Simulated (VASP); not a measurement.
# Si (P6_3/mmc) in VASP: a series of runs

The runs below take Si through single point, with PBE.

All numbers are computed with VASP 6.6.1; they aren't measurements. Logs are shortened: lines on timing, memory, paths and dates and some standing lists are left out, and cuts for length are marked.

## Step 1: The cell of the first run

The structure is hexagonal, space group P6_3/mmc (No. 194). The conventional cell has a = 2.411 Å, b = 2.411 Å, c = 4.096 Å, α = 90.00°, β = 90.00°, γ = 120.00°. Si (site symmetry -6m2) has 12 Si at 2.41 to 2.48 Å within 3.2 Å.

This isn't the form of Si at room conditions, which is diamond.

## Step 2: Single point, PBE

INCAR reads:

```
SYSTEM = Si
PREC     = Accurate       ! precision mode
ENCUT    = 500            ! plane-wave cutoff, eV
EDIFF    = 1E-6           ! SCF threshold, eV
ISMEAR   = 0              ! smearing method
SIGMA    = 0.1            ! smearing width, eV
LREAL    = .False.        ! projectors in reciprocal space
LASPH    = .True.         ! aspherical terms in the spheres
NELM     = 120            ! most SCF steps
ALGO     = Normal         ! electronic algorithm
ISIF     = 2              ! what is computed and relaxed
LWAVE    = .False.        ! write WAVECAR
LCHARG   = .False.        ! write CHGCAR
GGA      = PE             ! functional
NBANDS   = 11             ! bands
GGA_COMPAT= .False.
```

KPOINTS reads:

```
Automatic mesh
0
Gamma
  13 13 7
  0 0 0
```

POSCAR reads:

```
Si
1.0
    2.4109689239      0.0000000000      0.0000000000
   -1.2054844619      2.0879602501      0.0000000000
    0.0000000000      0.0000000000      4.0958850130
Si
2
Direct
    0.3333333333      0.6666666667      0.2500000000
    0.6666666667      0.3333333333      0.7500000000
```

Potentials or basis: VASP PAW PBE potentials, release 64 (Si).

Run with:

```sh
> cat potpaw_PBE.64/Si/POTCAR > POTCAR
> mpirun -np 1 vasp_std > vasp.out
```

OUTCAR:

```text
SYSTEM = Si
   PREC = Accurate
   ENCUT = 500
   EDIFF = 1E-6
   ISMEAR = 0
   LREAL = .False.
   LASPH = .True.
   NELM = 120
   ISIF = 2
   GGA = PE

 ion  position               nearest neighbor table
   1  0.333  0.667  0.250-   2 2.48   2 2.48   2 2.48   2 2.48   2 2.48   2 2.48
   2  0.667  0.333  0.750-   1 2.48   1 2.48   1 2.48   1 2.48   1 2.48   1 2.48

  LATTYP: Found a hexagonal cell.
 ALAT       =     2.4109689239
 C/A-ratio  =     1.6988543371

  Lattice vectors:

 A1 = (   2.4109689239,   0.0000000000,   0.0000000000)
 A2 = (  -1.2054844619,   2.0879602501,   0.0000000000)
 A3 = (   0.0000000000,   0.0000000000,   4.0958850130)

Analysis of symmetry for initial positions (statically):
=====================================================================
 Subroutine PRICEL returns:
 Original cell was already a primitive cell.

 Routine SETGRP: Setting up the symmetry group for a
 hexagonal supercell.

 Subroutine GETGRP returns: Found 24 space group operations
 (whereof 12 operations were pure point group operations)
 out of a pool of 24 trial point group operations.

The static configuration has the point symmetry D_3d.
 The point group associated with its full space group is D_6h.

Analysis of symmetry for dynamics (positions and initial velocities):
=====================================================================
 Subroutine PRICEL returns:
 Original cell was already a primitive cell.

 Routine SETGRP: Setting up the symmetry group for a
 hexagonal supercell.

 Subroutine GETGRP returns: Found 24 space group operations
 (whereof 12 operations were pure point group operations)
 out of a pool of 24 trial point group operations.

The dynamic configuration has the point symmetry D_3d.
 The point group associated with its full space group is D_6h.

 Subroutine INISYM returns: Found 24 space group operations
 (whereof 12 operations are pure point group operations),
 and found     1 'primitive' translations

----------------------------------------------------------------------------------------

                                     Primitive cell

  volume of cell :      20.6187

  direct lattice vectors                    reciprocal lattice vectors
     2.410968924  0.000000000  0.000000000     0.414771004  0.239468160  0.000000000
    -1.205484462  2.087960250  0.000000000     0.000000000  0.478936321  0.000000000
     0.000000000  0.000000000  4.095885013     0.000000000  0.000000000  0.244147479

  length of vectors
[... 91 lines left out ...]
   TEBEG  =    0.0;   TEEND  =   0.0 temperature during run
   PSTRESS=    0.0 pullay stress
   NELECT =       8.0000    total number of electrons
   NUPDOWN=      -1.0000    fix difference up-down
   EMIN   =  10.00;   EMAX   =-10.00  energy-range for DOS
   EFERMI =   0.00;   METHOD = LEGACY
   ISMEAR =     0;   SIGMA  =   0.10  broadening in eV -4-tet -1-fermi 0-gaus
   EFERMI_NEDOS =   21; number of points for ismear=-14 and -15
   IALGO  =     38    algorithm
   IMIX   =      4    mixing-type and parameters
     AMIX     =   0.40;   BMIX     =  1.00
     AMIX_MAG =   1.60;   BMIX_MAG =  1.00
  volume/ion in A,a.u.               =      10.31        69.57
  Fermi-wavevector in a.u.,A,eV,Ry     =   1.194037  2.256402 19.398144  1.425723
  Thomas-Fermi vector in A             =   2.330036
   LORBIT       =      0    0 simple, 1 ext, 2 COOP (PROOUT), +10 PAW based schemes
   GGA     = PE    functional components
   LHFCALC =     F    Hartree Fock is set to
   AEXX    =    0.0000 exact exchange contribution
   IVDW    =     0    specifies the selected vdW correction
   LEPSILON=     F    determine dielectric tensor
   LRPA    =     F    only Hartree local field effects (RPA)
 non-spin polarized calculation
 Gauss-broadening in eV      SIGMA  =   0.10
  energy-cutoff  :      500.00
  volume of cell :       20.62
 maximum number of plane-waves:       549
 NGX is ok and might be reduce to    18

 number of electron       7.9999999 magnetization

 Free energy of the ion-electron system (eV)
  ---------------------------------------------------
  ext. energy  EPLUGINS =         0.00000000
  ---------------------------------------------------
  free energy    TOTEN  =        -8.68428526 eV

  energy without entropy =       -8.68085565  energy(sigma->0) =       -8.68257046

 E-fermi :  15.2137     XC(G=0): -12.6174

 val. band max:       15.2128922373   @ k =   0.3846   0.2308   0.0000
 cond. band min:      15.2943685856   @ k =   0.1538   0.0769   0.4286
 fundamental gap:      0.0814763483
 Fermi energy:        15.2137460012

 k-point     1 :       0.0000    0.0000    0.0000
  band No.  band energies     occupation
      1      -2.6821      2.00000
      2       5.6696      2.00000
      3       5.8636      2.00000
      4      27.1139      0.00000
      5      27.1139      0.00000
      6      27.2235      0.00000
      7      27.3283      0.00000
      8      27.3283      0.00000
      9      29.8183      0.00000
     10      32.0309      0.00000
     11      33.0899      0.00000
[... 309 lines left out ...]
 k-point    24 :       0.1538    0.0000    0.1429
  band No.  band energies     occupation
      1      -1.7203      2.00000
      2       4.3160      2.00000
      3       9.0062      2.00000
      4      20.0972      0.00000
      5      23.7702      0.00000
      6      24.6955      0.00000
      7      25.2188      0.00000
      8      27.4301      0.00000
      9      28.8177      0.00000
     10      29.7435      0.00000
     11      32.2826      0.00000

 [... further k-points ...]

------------------------ aborting loop because EDIFF is reached ----------------------------------------

  FORCE on cell =-STRESS in cart. coord.  units (eV):
  Direction    XX          YY          ZZ          XY          YZ          ZX
  --------------------------------------------------------------------------------------
  -------------------------------------------------------------------------------------
  Total        8.0187878      8.0187871      7.8318016      0.0000000      0.0000000     -0.0000000
  in kB      623.0999382    623.0998870    608.5701781      0.0000000      0.0000000     -0.0000000
  external PRESSURE =     618.2566678 kB  Pullay stress =       0.0000000 kB

 VOLUME and BASIS-vectors are now :
 -----------------------------------------------------------------------------
  energy-cutoff  :      500.00
  volume of cell :       20.62
      direct lattice vectors                 reciprocal lattice vectors
     2.410968924  0.000000000  0.000000000     0.414771004  0.239468160  0.000000000
    -1.205484462  2.087960250  0.000000000     0.000000000  0.478936321  0.000000000
     0.000000000  0.000000000  4.095885013     0.000000000  0.000000000  0.244147479

 POSITION                                       TOTAL-FORCE (eV/Angst)
 -----------------------------------------------------------------------------------
     -0.00000      1.39197      1.02397         0.000000      0.000000      0.000000
      1.20548      0.69599      3.07191        -0.000000     -0.000000      0.000000
 -----------------------------------------------------------------------------------
    total drift:                                0.000000     -0.000000     -0.000000

  FREE ENERGIE OF THE ION-ELECTRON SYSTEM (eV)
  ---------------------------------------------------
  free  energy   TOTEN  =        -8.6842852614 eV

  energy  without entropy=       -8.6808556537  energy(sigma->0) =       -8.68257046
```

OSZICAR:

```text
N       E                     dE             d eps       ncg     rms          rms(c)
DAV:   1     0.759966212371E+01    0.75997E+01   -0.36130E+03  1856   0.617E+02
DAV:   2    -0.840594746266E+01   -0.16006E+02   -0.15380E+02  2431   0.943E+01
DAV:   3    -0.876426312011E+01   -0.35832E+00   -0.35412E+00  2415   0.112E+01
DAV:   4    -0.876503691832E+01   -0.77380E-03   -0.77373E-03  2273   0.673E-01
DAV:   5    -0.876503860414E+01   -0.16858E-05   -0.16851E-05  2361   0.283E-02    0.728E+00
DAV:   6    -0.871485322915E+01    0.50185E-01   -0.62044E-03  2151   0.422E-01    0.409E+00
DAV:   7    -0.868457399245E+01    0.30279E-01   -0.13320E-02  2046   0.627E-01    0.231E-01
DAV:   8    -0.868429084242E+01    0.28315E-03   -0.17081E-04  2635   0.936E-02    0.425E-02
DAV:   9    -0.868428596131E+01    0.48811E-05   -0.54901E-06  2233   0.140E-02    0.288E-03
DAV:  10    -0.868428526137E+01    0.69994E-06   -0.25504E-07  1537   0.288E-03
   1 F= -.86842853E+01 E0= -.86825705E+01  d E =-.342961E-02
```

Run time: 8.6 s. Hardware: 1 thread of AMD EPYC 7R13 (Zen 3), shared host; peak memory 0.1 GiB.

Results:

```yaml
Free_energy: -8.6843 eV
Pressure: 61.8 GPa
Band_gap_on_the_k_mesh: zero (bands 4 and 5 overlap by 15.05 eV)
```

Stress tensor (GPa, compression positive):
```
62.31  0.00  0.00
 0.00 62.31  0.00
 0.00  0.00 60.86
```

Levels at points of the mesh, in eV from the Fermi level:
```
           k point  band 1  band 2  band 3  band 4  band 5  band 6  band 7  band 8
(0.00, 0.00, 0.00)  -17.90   -9.54   -9.35   11.90   11.90   12.01   12.11   12.11
```

Caveat: the cell stands under pressure.

## Step 3: Single point, PBE

This run uses another cell than the first one, of 11.17 Å³/atom.

INCAR reads:

```
SYSTEM = Si
  PREC = Accurate
  ENCUT = 500
  EDIFF = 1E-6
  ISMEAR = 0
  SIGMA = 0.1
  LREAL = .FALSE.
  LASPH = .TRUE.
  NELM = 120
  ALGO = Normal
  ISIF = 2
  LWAVE = .FALSE.
  LCHARG = .TRUE.
  GGA = PE
  LELF = .TRUE.
  LVHAR = .TRUE.
  NBANDS = 11
  GGA_COMPAT = .FALSE.
```

KPOINTS reads:

```
regular mesh
0
G
  13 13 7
  0 0 0
```

POSCAR reads:

```
Si
1.0
    2.4761615829      0.0000000000      0.0000000000
   -1.2380807915      2.1444187467      0.0000000000
    0.0000000000      0.0000000000      4.2066378447
Si
2
Direct
    0.3333333333      0.6666666667      0.2500000000
    0.6666666667      0.3333333333      0.7500000000
```

Potentials or basis: VASP PAW PBE potentials, release 64 (Si).

Run with:

```sh
> cat potpaw_PBE.64/Si/POTCAR > POTCAR
> mpirun -np 1 vasp_std > vasp.out
```

OUTCAR:

```text
SYSTEM = Si
   PREC = Accurate
   ENCUT = 500
   EDIFF = 1E-6
   ISMEAR = 0
   LREAL = .FALSE.
   LASPH = .TRUE.
   NELM = 120
   ISIF = 2
   GGA = PE

 ion  position               nearest neighbor table
   1  0.333  0.667  0.250-   2 2.54   2 2.54   2 2.54   2 2.54   2 2.54   2 2.54
   2  0.667  0.333  0.750-   1 2.54   1 2.54   1 2.54   1 2.54   1 2.54   1 2.54

  LATTYP: Found a hexagonal cell.
 ALAT       =     2.4761615829
 C/A-ratio  =     1.6988543372

  Lattice vectors:

 A1 = (   2.4761615829,   0.0000000000,   0.0000000000)
 A2 = (  -1.2380807915,   2.1444187467,   0.0000000000)
 A3 = (   0.0000000000,   0.0000000000,   4.2066378447)

Analysis of symmetry for initial positions (statically):
=====================================================================
 Subroutine PRICEL returns:
 Original cell was already a primitive cell.

 Routine SETGRP: Setting up the symmetry group for a
 hexagonal supercell.

 Subroutine GETGRP returns: Found 24 space group operations
 (whereof 12 operations were pure point group operations)
 out of a pool of 24 trial point group operations.

The static configuration has the point symmetry D_3d.
 The point group associated with its full space group is D_6h.

Analysis of symmetry for dynamics (positions and initial velocities):
=====================================================================
 Subroutine PRICEL returns:
 Original cell was already a primitive cell.

 Routine SETGRP: Setting up the symmetry group for a
 hexagonal supercell.

 Subroutine GETGRP returns: Found 24 space group operations
 (whereof 12 operations were pure point group operations)
 out of a pool of 24 trial point group operations.

The dynamic configuration has the point symmetry D_3d.
 The point group associated with its full space group is D_6h.

 Subroutine INISYM returns: Found 24 space group operations
 (whereof 12 operations are pure point group operations),
 and found     1 'primitive' translations
[... 120 lines left out ...]
   GGA     = PE    functional components
   LHFCALC =     F    Hartree Fock is set to
   AEXX    =    0.0000 exact exchange contribution
   IVDW    =     0    specifies the selected vdW correction
   LEPSILON=     F    determine dielectric tensor
   LRPA    =     F    only Hartree local field effects (RPA)
 non-spin polarized calculation
 Gauss-broadening in eV      SIGMA  =   0.10
  energy-cutoff  :      500.00
  volume of cell :       22.34
 maximum number of plane-waves:       586
 NGX is ok and might be reduce to    18

 number of electron       8.0000000 magnetization

 Free energy of the ion-electron system (eV)
  ---------------------------------------------------
  ext. energy  EPLUGINS =         0.00000000
  ---------------------------------------------------
  free energy    TOTEN  =        -9.21714921 eV

  energy without entropy =       -9.21363970  energy(sigma->0) =       -9.21539445

 E-fermi :  13.9370     XC(G=0): -12.2712

 val. band max:       13.8763543723   @ k =   0.2308   0.2308   0.4286
 cond. band min:      13.9473713649   @ k =   0.3077   0.1538   0.2857
 fundamental gap:      0.0710169926
 Fermi energy:        13.9370303901

 k-point     1 :       0.0000    0.0000    0.0000
  band No.  band energies     occupation
      1      -3.1152      2.00000
      2       4.8639      2.00000
      3       4.9763      2.00000
      4      25.0452      0.00000
      5      25.0452      0.00000
      6      25.5885      0.00000
      7      25.5885      0.00000
      8      25.6237      0.00000
      9      27.3944      0.00000
     10      29.7881      0.00000
     11      30.8657      0.00000
[... 309 lines left out ...]
 k-point    24 :       0.1538   -0.0000    0.1429
  band No.  band energies     occupation
      1      -2.2019      2.00000
      2       3.5417      2.00000
      3       8.0113      2.00000
      4      18.5403      0.00000
      5      21.9612      0.00000
      6      23.0690      0.00000
      7      23.5126      0.00000
      8      25.3226      0.00000
      9      26.7894      0.00000
     10      27.6566      0.00000
     11      30.0498      0.00000

 [... further k-points ...]

------------------------ aborting loop because EDIFF is reached ----------------------------------------

  FORCE on cell =-STRESS in cart. coord.  units (eV):
  Direction    XX          YY          ZZ          XY          YZ          ZX
  --------------------------------------------------------------------------------------
  -------------------------------------------------------------------------------------
  Total        5.5228875      5.5228870      5.2301718     -0.0000000     -0.0000000      0.0000000
  in kB      396.1439943    396.1439618    375.1481736     -0.0000000     -0.0000000      0.0000000
  external PRESSURE =     389.1453766 kB  Pullay stress =       0.0000000 kB

 VOLUME and BASIS-vectors are now :
 -----------------------------------------------------------------------------
  energy-cutoff  :      500.00
  volume of cell :       22.34
      direct lattice vectors                 reciprocal lattice vectors
     2.476161583  0.000000000  0.000000000     0.403850866  0.233163416  0.000000000
    -1.238080792  2.144418747  0.000000000     0.000000000  0.466326832  0.000000000
     0.000000000  0.000000000  4.206637845     0.000000000  0.000000000  0.237719537

 POSITION                                       TOTAL-FORCE (eV/Angst)
 -----------------------------------------------------------------------------------
     -0.00000      1.42961      1.05166        -0.000000     -0.000000      0.000000
      1.23808      0.71481      3.15498         0.000000      0.000000      0.000000
 -----------------------------------------------------------------------------------
    total drift:                               -0.000000      0.000000     -0.000000

  FREE ENERGIE OF THE ION-ELECTRON SYSTEM (eV)
  ---------------------------------------------------
  free  energy   TOTEN  =        -9.2171492072 eV

  energy  without entropy=       -9.2136397016  energy(sigma->0) =       -9.21539445
```

Run time: 8.8 s. Hardware: 1 thread of AMD EPYC 7R13 (Zen 3), shared host; peak memory 0.1 GiB.

What came out:

* Free energy: -9.2171 eV
* Pressure: 38.9 GPa
* Band gap on the k mesh: zero (bands 4 and 5 overlap by 14.25 eV)

Caveat: the cell stands under pressure.

The gap in the log of VASP goes by the Fermi energy; the results here count the filled bands.